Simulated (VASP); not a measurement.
# SnO3 in VASP: settings compared

SnO3 is run at these levels: PBE, r2SCAN; tasks: single point.

Everything below comes from runs of VASP 6.6.1. Logs are shortened: lines on timing, memory, paths and dates and some standing lists are left out, and cuts for length are marked.

## (1) The cell of the first run

The typed cell holds 8 atoms: a = 3.425 Å, b = 4.100 Å, c = 8.286 Å, α = 77.96°, β = 89.41°, γ = 87.33°.

## (2) Single point, PBE

File INCAR:

```
  PREC = Accurate
  ENCUT = 520
  EDIFF = 1E-6
  ISMEAR = 0
  SIGMA = 0.1
  LREAL = F
  LASPH = T
  NELM = 80
  ALGO = Normal
  ISIF = 2
  LWAVE = F
  LCHARG = F
  GGA = PE
  NBANDS = 42
```

File KPOINTS:

```
regular mesh
0
Gamma
  4 4 2
```

File POSCAR:

```
SnO3
1.0
    3.4254572176     -0.0005305887     -0.0124623205
    0.1920067374      4.0931687656      0.1323188898
    0.1156161945      1.4628149573      8.1550962900
Sn O
2 6
Direct
    0.2505658951      0.3091657374      0.3598512335
    0.7495708919      0.6910332395      0.6401359270
    0.8346312170      0.5468567767      0.1996554703
    0.6660785812      0.2072195774      0.1990917680
    0.7499584249      0.2347875197      0.5358360263
    0.1651977636      0.4530402859      0.8003752936
    0.3338042594      0.7926778666      0.8008796198
    0.2501929669      0.7652189967      0.4641746616
```

Potentials or basis: VASP PAW PBE potentials, release 64 (Sn_d, O).

Run with:

```console
$ cat potpaw_PBE.64/Sn_d/POTCAR potpaw_PBE.64/O/POTCAR > POTCAR
$ mpirun -np 1 vasp_std > vasp.out
```

OUTCAR:

```text
PREC = Accurate
   ENCUT = 520
   EDIFF = 1E-6
   ISMEAR = 0
   LREAL = F
   LASPH = T
   NELM = 80
   ISIF = 2
   GGA = PE

 ion  position               nearest neighbor table
   1  0.251  0.309  0.360-   3 2.03   4 2.03   8 2.22   8 2.22   5 2.23   5 2.23   3 2.51   4 2.51
                             2 3.46   2 3.46   2 3.55   2 3.55
   2  0.750  0.691  0.640-   6 2.03   7 2.03   5 2.22   5 2.22   8 2.23   8 2.23   6 2.51   7 2.51
                             1 3.46   1 3.46   1 3.55   1 3.55
   3  0.835  0.547  0.200-   4 1.53   1 2.03   1 2.51
   4  0.666  0.207  0.199-   3 1.53   1 2.03   1 2.51
   5  0.750  0.235  0.536-   2 2.22   2 2.22   1 2.23   1 2.23
   6  0.165  0.453  0.800-   7 1.53   2 2.03   2 2.51
   7  0.334  0.793  0.801-   6 1.53   2 2.03   2 2.51
   8  0.250  0.765  0.464-   1 2.22   1 2.22   2 2.23   2 2.23

  LATTYP: Found a triclinic cell.
 ALAT       =     3.4254799285
 B/A-ratio  =     2.2824455639
 C/A-ratio  =     3.1070145861
 COS(alpha) =     0.0097551990
 COS(beta)  =     0.3478421483
 COS(gamma) =     0.8518378334

  Lattice vectors:

 A1 = (  -3.4254572176,   0.0005305887,   0.0124623205)
 A2 = (  -6.6589076978,   4.0942299430,   0.1572435308)
 A3 = (  -3.7330801495,  -5.5554531342,  -8.2749528593)

Analysis of symmetry for initial positions (statically):
=====================================================================
 Subroutine PRICEL returns:
 Original cell was already a primitive cell.

 Routine SETGRP: Setting up the symmetry group for a
 triclinic supercell.

 Subroutine GETGRP returns: Found  1 space group operations
 (whereof  1 operations were pure point group operations)
 out of a pool of  2 trial point group operations.

The static configuration has the point symmetry C_1 .

Analysis of symmetry for dynamics (positions and initial velocities):
=====================================================================
 Subroutine PRICEL returns:
 Original cell was already a primitive cell.

 Routine SETGRP: Setting up the symmetry group for a
 triclinic supercell.

 Subroutine GETGRP returns: Found  1 space group operations
 (whereof  1 operations were pure point group operations)
 out of a pool of  2 trial point group operations.

The dynamic configuration has the point symmetry C_1 .

 Subroutine INISYM returns: Found  1 space group operations
 (whereof  1 operations are pure point group operations),
 and found     1 'primitive' translations

----------------------------------------------------------------------------------------

                                     Primitive cell

  volume of cell :     113.6826

  direct lattice vectors                    reciprocal lattice vectors
     3.425457218 -0.000530589 -0.012462321     0.291923563 -0.013639161 -0.001692135
     0.192006737  4.093168766  0.132318890    -0.000122297  0.245740124 -0.044077737
     0.115616195  1.462814957  8.155096290     0.000448091 -0.004008050  0.123335298

  length of vectors
     3.425479929  4.099805534  8.286059993     0.292246910  0.249661912  0.123401219

  position of ions in fractional coordinates (direct lattice)
     0.250565895  0.309165737  0.359851234
     0.749570892  0.691033240  0.640135927
     0.834631217  0.546856777  0.199655470
     0.666078581  0.207219577  0.199091768
     0.749958425  0.234787520  0.535836026
     0.165197764  0.453040286  0.800375294
     0.333804259  0.792677867  0.800879620
     0.250192967  0.765218997  0.464174662

  ion indices of the primitive-cell ions
   primitive index   ion index
                 1           1
                 2           2
                 3           3
                 4           4
                 5           5
                 6           6
                 7           7
                 8           8

----------------------------------------------------------------------------------------

 KPOINTS: regular mesh

Automatic generation of k-mesh.
 Grid dimensions read from file:
 generate k-points for:    4    4    2

 Generating k-lattice:

  Cartesian coordinates                     Fractional coordinates (reciprocal lattice)
     0.072980891 -0.003409790 -0.000423034     0.250000000 -0.000000000  0.000000000
    -0.000030574  0.061435031 -0.011019434     0.000000000  0.250000000 -0.000000000
     0.000224046 -0.002004025  0.061667649     0.000000000  0.000000000  0.500000000

  Length of vectors
     0.073061728  0.062415478  0.061700610

  Shift w.r.t. Gamma in fractional coordinates (k-lattice)
     0.000000000  0.000000000  0.000000000

 Subroutine IBZKPT returns following result:
 ===========================================

 Found     20 irreducible k-points:

 Following reciprocal coordinates:
            Coordinates               Weight
  0.000000  0.000000  0.000000      1.000000
  0.250000  0.000000  0.000000      2.000000
  0.500000  0.000000  0.000000      1.000000
  0.000000  0.250000  0.000000      2.000000
  0.250000  0.250000  0.000000      2.000000
  0.500000  0.250000  0.000000      2.000000
[... 12 lines left out ...]
  0.250000  0.500000  0.500000      2.000000
  0.500000  0.500000  0.500000      1.000000
   k-points           NKPTS =     20   k-points in BZ     NKDIM =     20   number of bands    NBANDS=     42
   number of dos      NEDOS =    301   number of ions     NIONS =      8
   total plane-waves  NPLWV =  53760
   dimension x,y,z NGX =    28 NGY =   30 NGZ =   64
   dimension x,y,z NGXF=    56 NGYF=   60 NGZF=  128
   ions per type =               2   6
   NGX,Y,Z   is equivalent  to a cutoff of  13.59, 12.16, 12.84 a.u.
   NGXF,Y,Z  is equivalent  to a cutoff of  27.18, 24.33, 25.68 a.u.
 SYSTEM =  unknown system
   PREC   = accura    normal or accurate (medium, high low for compatibility)
   ISTART =      0    job   : 0-new  1-cont  2-samecut
   ICHARG =      2    charge: 1-file 2-atom 10-const
   ISPIN  =      1    spin polarized calculation?
   LNONCOLLINEAR =      F non collinear calculations
   LSORBIT =      F    spin-orbit coupling
   LASPH  =      T    aspherical Exc in radial PAW
   ENCUT  =  520.0 eV  38.22 Ry    6.18 a.u.   6.37  7.62 15.41*2*pi/ulx,y,z
   NELM   =     80;   NELMIN=  2; NELMDL= -5     # of ELM steps
   EDIFF  = 0.1E-05   stopping-criterion for ELM
   LREAL  =      F    real-space projection
   EDIFFG = 0.1E-04   stopping-criterion for IOM
   NSW    =      0    number of steps for IOM
   IBRION =     -1    ionic relax: 0-MD 1-quasi-New 2-CG
   NFREE  =      0    steps in history (QN), initial steepest desc. (CG)
   ISIF   =      2    stress and relaxation
   ISYM   =      2    0-nonsym 1-usesym 2-fastsym
   POTIM  = 0.5000    time-step for ionic-motion
   TEBEG  =    0.0;   TEEND  =   0.0 temperature during run
   PSTRESS=    0.0 pullay stress
   NELECT =      64.0000    total number of electrons
   NUPDOWN=      -1.0000    fix difference up-down
   EMIN   =  10.00;   EMAX   =-10.00  energy-range for DOS
   EFERMI =   0.00;   METHOD = LEGACY
   ISMEAR =     0;   SIGMA  =   0.10  broadening in eV -4-tet -1-fermi 0-gaus
   EFERMI_NEDOS =   21; number of points for ismear=-14 and -15
   IALGO  =     38    algorithm
   IMIX   =      4    mixing-type and parameters
     AMIX     =   0.40;   BMIX     =  1.00
     AMIX_MAG =   1.60;   BMIX_MAG =  1.00
  volume/ion in A,a.u.               =      14.21        95.90
  Fermi-wavevector in a.u.,A,eV,Ry     =   1.351772  2.554479 24.861762  1.827288
  Thomas-Fermi vector in A             =   2.479166
   LORBIT       =      0    0 simple, 1 ext, 2 COOP (PROOUT), +10 PAW based schemes
   GGA     = PE    functional components
   LHFCALC =     F    Hartree Fock is set to
   AEXX    =    0.0000 exact exchange contribution
   IVDW    =     0    specifies the selected vdW correction
   LEPSILON=     F    determine dielectric tensor
   LRPA    =     F    only Hartree local field effects (RPA)
 non-spin polarized calculation
 Gauss-broadening in eV      SIGMA  =   0.10
  energy-cutoff  :      520.00
  volume of cell :      113.68
 maximum number of plane-waves:      3078
 NGX is ok and might be reduce to    28

 number of electron      63.9999974 magnetization

 Free energy of the ion-electron system (eV)
  ---------------------------------------------------
  ext. energy  EPLUGINS =         0.00000000
  ---------------------------------------------------
  free energy    TOTEN  =       -43.24362092 eV

  energy without entropy =      -43.24362082  energy(sigma->0) =      -43.24362087

 E-fermi :   3.4044     XC(G=0):  -9.5768

 val. band max:        3.0802271105   @ k =   0.0000   0.0000   0.0000
 cond. band min:       3.7284668915   @ k =   0.0000   0.0000   0.0000
 fundamental gap:      0.6482397809
 Fermi energy:         3.4043765327

 k-point     1 :       0.0000    0.0000    0.0000
  band No.  band energies     occupation
      1     -19.0221      2.00000
      2     -18.8050      2.00000
      3     -18.3891      2.00000
      4     -18.3129      2.00000
      5     -18.2904      2.00000
      6     -18.2445      2.00000
[... 34 lines left out ...]
     41      12.8330      0.00000
     42      13.0022      0.00000

 k-point     2 :       0.2500    0.0000    0.0000
  band No.  band energies     occupation
      1     -19.0156      2.00000
      2     -18.9938      2.00000
      3     -18.7135      2.00000
      4     -18.3385      2.00000
      5     -18.2772      2.00000
      6     -18.2363      2.00000
[... 34 lines left out ...]
     41      11.7858      0.00000
     42      13.1385      0.00000

 k-point     3 :       0.5000    0.0000    0.0000
  band No.  band energies     occupation
      1     -19.2253      2.00000
      2     -19.2246      2.00000
      3     -18.4602      2.00000
      4     -18.4592      2.00000
      5     -18.2447      2.00000
      6     -18.2443      2.00000
[... 717 lines left out ...]
      4     -18.5026      2.00000
      5     -18.3023      2.00000
      6     -18.2538      2.00000
[... 34 lines left out ...]
     41      11.8933      0.00000
     42      12.9655      0.00000

 k-point    20 :       0.5000    0.5000    0.5000
  band No.  band energies     occupation
      1     -19.2201      2.00000
      2     -19.1821      2.00000
      3     -18.4356      2.00000
      4     -18.3567      2.00000
      5     -18.3363      2.00000
      6     -18.2514      2.00000
[... 34 lines left out ...]
     41      12.8590      0.00000
     42      13.1365      0.00000

------------------------ aborting loop because EDIFF is reached ----------------------------------------

  FORCE on cell =-STRESS in cart. coord.  units (eV):
  Direction    XX          YY          ZZ          XY          YZ          ZX
  --------------------------------------------------------------------------------------
  -------------------------------------------------------------------------------------
  Total        0.4738045      0.5152376      0.2017165      0.0799030      0.0157051      0.0157684
  in kB        6.6775288      7.2614629      2.8428761      1.1261068      0.2213381      0.2222307
  external PRESSURE =       5.5939559 kB  Pullay stress =       0.0000000 kB

 VOLUME and BASIS-vectors are now :
 -----------------------------------------------------------------------------
  energy-cutoff  :      520.00
  volume of cell :      113.68
      direct lattice vectors                 reciprocal lattice vectors
     3.425457218 -0.000530589 -0.012462321     0.291923563 -0.013639161 -0.001692135
     0.192006737  4.093168766  0.132318890    -0.000122297  0.245740124 -0.044077737
     0.115616195  1.462814957  8.155096290     0.000448091 -0.004008050  0.123335298

 POSITION                                       TOTAL-FORCE (eV/Angst)
 -----------------------------------------------------------------------------------
      0.95927      1.79173      2.97241         0.002185     -0.000561      0.011740
      2.77432      3.76452      5.30247        -0.001867     -0.001685     -0.009548
      2.98708      2.52999      1.69017         0.020856      0.170377     -0.040434
      2.34443      1.13907      1.64273        -0.022508     -0.163603     -0.050569
      2.67598      1.74446      4.39151         0.000204      0.001315      0.007082
      0.74540      3.02508      6.58502        -0.019855     -0.170009      0.040033
      1.38823      4.41593      6.63198         0.022653      0.163926      0.050810
      1.05762      3.81104      3.88352        -0.001668      0.000240     -0.009114
 -----------------------------------------------------------------------------------
    total drift:                               -0.000003     -0.000145     -0.000102

  FREE ENERGIE OF THE ION-ELECTRON SYSTEM (eV)
  ---------------------------------------------------
  free  energy   TOTEN  =       -43.2436209193 eV

  energy  without entropy=      -43.2436208225  energy(sigma->0) =      -43.24362087
```

Run time: 45 s. Hardware: 1 thread of Intel Xeon 6975P-C (Granite Rapids), shared host; peak memory 0.25 GiB.

What came out:

```
Free energy            : -43.2436 eV
Pressure               : 0.6 GPa
Largest force          : 0.176 eV/Å
Band gap on the k mesh : 0.65 eV
```

Forces in eV/Å, atoms in the order of the input:
```
Sn   0.002 -0.001  0.012
Sn  -0.002 -0.002 -0.010
O    0.021  0.170 -0.040
O   -0.023 -0.164 -0.051
O    0.000  0.001  0.007
O   -0.020 -0.170  0.040
O    0.023  0.164  0.051
O   -0.002  0.000 -0.009
```

Caveat: the k points lie up to 0.46 Å⁻¹ apart; spin-orbit coupling is left out, which moves the levels of the heavy elements. A k mesh can miss the band edges.

(Part 1 of 2 ends here.)
